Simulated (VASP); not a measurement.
Zr: vibrations by perturbation theory with PBEsol

Zr:

```xyz
2
Lattice="3.1802 0.0000 0.0000 -1.5901 2.7541 0.0000 0.0000 0.0000 5.1371" Properties=species:S:1:pos:R:3 pbc="T T T"
Zr    0.0000    1.8361    1.2843
Zr    1.5901    0.9180    3.8528
```

```json
{
 "Program": "VASP 6.6.1",
 "Task": "vibrations by perturbation theory",
 "Functional": "PBEsol",
 "Potentials or basis": "VASP PAW PBE potentials, release 64 (Zr_sv)",
 "Cutoff": "520 eV",
 "k mesh": "15 × 15 × 8",
 "Occupations": "fermi-dirac, width 0.15 eV",
 "Spin": "no spin polarisation",
 "Dipole correction": "no",
 "Further INCAR settings": "ALGO = Normal; EDIFF = 1e-08; IBRION = 8; NSW = 1"
}
```

| Item | Value |
| --- | --- |
| Highest phonon frequency at Γ | 166 cm⁻¹ |

Phonon frequencies in cm⁻¹ (negative: imaginary):
| q point | frequencies |
| --- | --- |
| (0.000, 0.000, 0.000) | 0 0 0 57 57 166 |

It took 15 min on 1 thread of Intel(R) Xeon(R) Platinum 8488C (Sapphire Rapids) (shared host), peak memory 0.8 GiB.
